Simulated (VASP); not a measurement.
# HO (Fm-3m) in VASP: single point with PBE

Aim: the single point of HO with PBE.

Program: VASP 6.6.1. These are calculated values, not measurements. Logs are shortened: lines on timing, memory, paths and dates and some standing lists are left out, and cuts for length are marked.

**1. The cell of the first run**

Symmetry: Fm-3m, No. 225, cubic system. The conventional cell has a = 3.806 Å, b = 3.806 Å, c = 3.806 Å, α = 90.00°, β = 90.00°, γ = 90.00°. O (site symmetry m-3m) has 6 H at 1.90 Å within 2.5 Å. H (site symmetry m-3m) has 6 O at 1.90 Å within 2.5 Å.

**2. Single point, PBE**

Contents of INCAR:

```
ALGO = Normal
EDIFF = 1E-6
ENCUT = 600
GGA = PE
GGA_COMPAT = F
ISIF = 2
ISMEAR = -1
LASPH = T
LCHARG = F
LREAL = F
LWAVE = F
NBANDS = 10
NELM = 120
PREC = Accurate
SIGMA = 0.1
```

Contents of KPOINTS:

```
k-points
0
Gamma
  15 15 15
```

Contents of POSCAR:

```
HO
1.0
    0.0000000000      1.9030770000      1.9030770000
    1.9030770000      0.0000000000      1.9030770000
    1.9030770000      1.9030770000      0.0000000000
O H
1 1
Direct
    0.5000000000      0.5000000000      0.5000000000
    0.0000000000      0.0000000000      0.0000000000
```

Potentials or basis: VASP PAW PBE potentials, release 64 (O, H).

Launch:

```
$ cat potpaw_PBE.64/O/POTCAR potpaw_PBE.64/H/POTCAR > POTCAR
$ mpirun -np 1 vasp_std > vasp.out
```

OUTCAR:

```text
EDIFF = 1E-6
   ENCUT = 600
   GGA = PE
   ISIF = 2
   ISMEAR = -1
   LASPH = T
   LREAL = F
   NELM = 120
   PREC = Accurate

 ion  position               nearest neighbor table
   1  0.500  0.500  0.500-
   2  0.000  0.000  0.000-

  LATTYP: Found a face centered cubic cell.
 ALAT       =     3.8061540000

  Lattice vectors:

 A1 = (   0.0000000000,   1.9030770000,   1.9030770000)
 A2 = (   1.9030770000,   0.0000000000,   1.9030770000)
 A3 = (   1.9030770000,   1.9030770000,   0.0000000000)

Analysis of symmetry for initial positions (statically):
=====================================================================
 Subroutine PRICEL returns:
 Original cell was already a primitive cell.

 Routine SETGRP: Setting up the symmetry group for a
 face centered cubic supercell.

 Subroutine GETGRP returns: Found 48 space group operations
 (whereof 48 operations were pure point group operations)
 out of a pool of 48 trial point group operations.

The static configuration has the point symmetry O_h .

Analysis of symmetry for dynamics (positions and initial velocities):
=====================================================================
 Subroutine PRICEL returns:
 Original cell was already a primitive cell.

 Routine SETGRP: Setting up the symmetry group for a
 face centered cubic supercell.

 Subroutine GETGRP returns: Found 48 space group operations
 (whereof 48 operations were pure point group operations)
 out of a pool of 48 trial point group operations.

The dynamic configuration has the point symmetry O_h .

 Subroutine INISYM returns: Found 48 space group operations
 (whereof 48 operations are pure point group operations),
 and found     1 'primitive' translations

----------------------------------------------------------------------------------------

                                     Primitive cell

  volume of cell :      13.7848

  direct lattice vectors                    reciprocal lattice vectors
     0.000000000  1.903077000  1.903077000    -0.262732407  0.262732407  0.262732407
     1.903077000  0.000000000  1.903077000     0.262732407 -0.262732407  0.262732407
     1.903077000  1.903077000  0.000000000     0.262732407  0.262732407 -0.262732407

  length of vectors
     2.691357304  2.691357304  2.691357304     0.455065877  0.455065877  0.455065877

  position of ions in fractional coordinates (direct lattice)
     0.500000000  0.500000000  0.500000000
     0.000000000  0.000000000  0.000000000

  ion indices of the primitive-cell ions
   primitive index   ion index
                 1           1
                 2           2

----------------------------------------------------------------------------------------

 KPOINTS: k-points

Automatic generation of k-mesh.
 Grid dimensions read from file:
 generate k-points for:   15   15   15

 Generating k-lattice:

  Cartesian coordinates                     Fractional coordinates (reciprocal lattice)
    -0.017515494  0.017515494  0.017515494     0.066666667  0.000000000  0.000000000
     0.017515494 -0.017515494  0.017515494     0.000000000  0.066666667  0.000000000
     0.017515494  0.017515494 -0.017515494     0.000000000  0.000000000  0.066666667

  Length of vectors
     0.030337725  0.030337725  0.030337725

  Shift w.r.t. Gamma in fractional coordinates (k-lattice)
     0.000000000  0.000000000  0.000000000

 Subroutine IBZKPT returns following result:
 ===========================================

 Found    120 irreducible k-points:

 Following reciprocal coordinates:
            Coordinates               Weight
  0.000000  0.000000  0.000000      1.000000
  0.066667  0.000000  0.000000      8.000000
  0.133333  0.000000  0.000000      8.000000
  0.200000  0.000000  0.000000      8.000000
  0.266667  0.000000  0.000000      8.000000
  0.333333  0.000000  0.000000      8.000000
[... 16 lines left out ...]
  0.133333  0.133333  0.000000      6.000000
  0.200000  0.133333  0.000000     24.000000
 [... further k-points ...]
   k-points           NKPTS =    120   k-points in BZ     NKDIM =    120   number of bands    NBANDS=     10
   number of dos      NEDOS =    301   number of ions     NIONS =      2
   total plane-waves  NPLWV =  13824
   dimension x,y,z NGX =    24 NGY =   24 NGZ =   24
   dimension x,y,z NGXF=    48 NGYF=   48 NGZF=   48
   ions per type =               1   1
   NGX,Y,Z   is equivalent  to a cutoff of  14.82, 14.82, 14.82 a.u.
   NGXF,Y,Z  is equivalent  to a cutoff of  29.65, 29.65, 29.65 a.u.
 SYSTEM =  unknown system
   PREC   = accura    normal or accurate (medium, high low for compatibility)
   ISTART =      0    job   : 0-new  1-cont  2-samecut
   ICHARG =      2    charge: 1-file 2-atom 10-const
   ISPIN  =      1    spin polarized calculation?
   LNONCOLLINEAR =      F non collinear calculations
   LSORBIT =      F    spin-orbit coupling
   LASPH  =      T    aspherical Exc in radial PAW
   ENCUT  =  600.0 eV  44.10 Ry    6.64 a.u.   5.38  5.38  5.38*2*pi/ulx,y,z
   NELM   =    120;   NELMIN=  2; NELMDL= -5     # of ELM steps
   EDIFF  = 0.1E-05   stopping-criterion for ELM
   LREAL  =      F    real-space projection
   EDIFFG = 0.1E-04   stopping-criterion for IOM
   NSW    =      0    number of steps for IOM
   IBRION =     -1    ionic relax: 0-MD 1-quasi-New 2-CG
   NFREE  =      0    steps in history (QN), initial steepest desc. (CG)
   ISIF   =      2    stress and relaxation
   ISYM   =      2    0-nonsym 1-usesym 2-fastsym
   POTIM  = 0.5000    time-step for ionic-motion
   TEBEG  =    0.0;   TEEND  =   0.0 temperature during run
   PSTRESS=    0.0 pullay stress
   NELECT =       7.0000    total number of electrons
   NUPDOWN=      -1.0000    fix difference up-down
   EMIN   =  10.00;   EMAX   =-10.00  energy-range for DOS
   EFERMI =   0.00;   METHOD = LEGACY
   ISMEAR =    -1;   SIGMA  =   0.10  broadening in eV -4-tet -1-fermi 0-gaus
   EFERMI_NEDOS =   21; number of points for ismear=-14 and -15
   IALGO  =     38    algorithm
   IMIX   =      4    mixing-type and parameters
     AMIX     =   0.40;   BMIX     =  1.00
     AMIX_MAG =   1.60;   BMIX_MAG =  1.00
  volume/ion in A,a.u.               =       6.89        46.51
  Fermi-wavevector in a.u.,A,eV,Ry     =   1.306094  2.468160 23.209933  1.705882
  Thomas-Fermi vector in A             =   2.436919
   LORBIT       =      0    0 simple, 1 ext, 2 COOP (PROOUT), +10 PAW based schemes
   GGA     = PE    functional components
   LHFCALC =     F    Hartree Fock is set to
   AEXX    =    0.0000 exact exchange contribution
   IVDW    =     0    specifies the selected vdW correction
   LEPSILON=     F    determine dielectric tensor
   LRPA    =     F    only Hartree local field effects (RPA)
 non-spin polarized calculation
  energy-cutoff  :      600.00
  volume of cell :       13.78
 maximum number of plane-waves:       477
 NGX is ok and might be reduce to    24
   NGX = 11   NGY = 11   NGZ = 11

 number of electron       6.9999999 magnetization

 Free energy of the ion-electron system (eV)
  ---------------------------------------------------
  ext. energy  EPLUGINS =         0.00000000
  ---------------------------------------------------
  free energy    TOTEN  =        -5.83142903 eV

  energy without entropy =       -5.76087550  energy(sigma->0) =       -5.79615226

 E-fermi :  -0.3714     XC(G=0): -10.5642

 val. band max:       -0.3740915443   @ k =  -0.4000   0.0667   0.0000
 cond. band min:      -0.3634365337   @ k =  -0.3333   0.2000   0.0667
 fundamental gap:      0.0106550106
 Fermi energy:        -0.3713783124

 k-point     1 :       0.0000    0.0000    0.0000
  band No.  band energies     occupation
      1     -18.5204      2.00000
      2       0.2002      0.00657
      3       0.2002      0.00657
      4       0.2002      0.00657
      5       1.9382      0.00000
      6      23.6638      0.00000
      7      25.3435      0.00000
      8      25.3435      0.00000
      9      25.3435      0.00000
     10      28.9965      0.00000

 k-point     2 :       0.0667    0.0000    0.0000
  band No.  band energies     occupation
      1     -18.4503      2.00000
      2      -0.4347      1.30645
      3       0.1827      0.00782
      4       0.1827      0.00782
      5       2.5058      0.00000
      6      22.8535      0.00000
      7      24.2912      0.00000
      8      25.3192      0.00000
      9      25.3192      0.00000
     10      28.9427      0.00000

 k-point     3 :       0.1333    0.0000    0.0000
  band No.  band energies     occupation
      1     -18.2460      2.00000
      2      -1.5613      1.99999
      3       0.1340      0.01269
      4       0.1340      0.01269
      5       3.4381      0.00000
      6      20.7073      0.00000
      7      23.5289      0.00000
      8      25.0077      0.00000
      9      25.0077      0.00000
     10      28.4506      0.00000

 k-point     4 :       0.2000    0.0000    0.0000
  band No.  band energies     occupation
      1     -17.9256      2.00000
      2      -2.7627      2.00000
      3       0.0638      0.02544
      4       0.0638      0.02544
      5       4.3398      0.00000
      6      18.5192      0.00000
      7      23.1245      0.00000
      8      24.2052      0.00000
      9      24.2052      0.00000
     10      28.8698      0.00000
[... 222 lines left out ...]
 k-point    22 :      -0.0667    0.0667    0.0000
  band No.  band energies     occupation
      1     -18.3357      2.00000
      2      -1.0834      1.99838
      3       0.0628      0.02569
      4       0.1942      0.00697
      5       3.0923      0.00000
      6      21.8871      0.00000
      7      22.8627      0.00000
      8      25.5384      0.00000
      9      25.7076      0.00000
     10      27.3105      0.00000

 k-point    23 :       0.1333    0.1333    0.0000
  band No.  band energies     occupation
      1     -18.1569      2.00000
      2      -1.6099      1.99999
      3      -0.0521      0.07889
      4      -0.0521      0.07889
      5       3.6427      0.00000
      6      20.7192      0.00000
      7      22.0835      0.00000
      8      24.5663      0.00000
      9      24.5663      0.00000
     10      28.5743      0.00000

 k-point    24 :       0.2000    0.1333    0.0000
  band No.  band energies     occupation
      1     -17.9227      2.00000
      2      -2.3293      2.00000
      3      -0.1708      0.23711
      4      -0.1389      0.17821
      5       4.1312      0.00000
      6      19.3990      0.00000
      7      20.9600      0.00000
      8      24.2944      0.00000
      9      25.0380      0.00000
     10      28.2720      0.00000

 [... further k-points ...]

------------------------ aborting loop because EDIFF is reached ----------------------------------------

  FORCE on cell =-STRESS in cart. coord.  units (eV):
  Direction    XX          YY          ZZ          XY          YZ          ZX
  --------------------------------------------------------------------------------------
  -------------------------------------------------------------------------------------
  Total       -2.2981835     -2.2981835     -2.2981835      0.0000000      0.0000000     -0.0000000
  in kB     -267.1137246   -267.1137246   -267.1137246      0.0000000      0.0000000     -0.0000000
  external PRESSURE =    -267.1137246 kB  Pullay stress =       0.0000000 kB

 VOLUME and BASIS-vectors are now :
 -----------------------------------------------------------------------------
  energy-cutoff  :      600.00
  volume of cell :       13.78
      direct lattice vectors                 reciprocal lattice vectors
     0.000000000  1.903077000  1.903077000    -0.262732407  0.262732407  0.262732407
     1.903077000  0.000000000  1.903077000     0.262732407 -0.262732407  0.262732407
     1.903077000  1.903077000  0.000000000     0.262732407  0.262732407 -0.262732407

 POSITION                                       TOTAL-FORCE (eV/Angst)
 -----------------------------------------------------------------------------------
      1.90308      1.90308      1.90308         0.000000      0.000000     -0.000000
      0.00000      0.00000      0.00000        -0.000000     -0.000000      0.000000
 -----------------------------------------------------------------------------------
    total drift:                               -0.000000     -0.000000      0.000000

  FREE ENERGIE OF THE ION-ELECTRON SYSTEM (eV)
  ---------------------------------------------------
  free  energy   TOTEN  =        -5.8314290283 eV

  energy  without entropy=       -5.7608755002  energy(sigma->0) =       -5.79615226
```

It took 12 s on 1 thread of Intel Xeon 8259CL, shared host; peak memory 0.14 GiB.

Results:

| Item | Value |
| --- | --- |
| Free energy | -5.8314 eV |
| Pressure | -26.7 GPa |
| Band gap on the k mesh | zero (an odd number of electrons rules out a gap without spin polarisation) |

Caveat: the cell stands under tension; the nearest neighbours stand farther apart than a usual bond; an odd number of electrons without spin polarisation forces a metal; a magnetic or distorted state may lie lower.
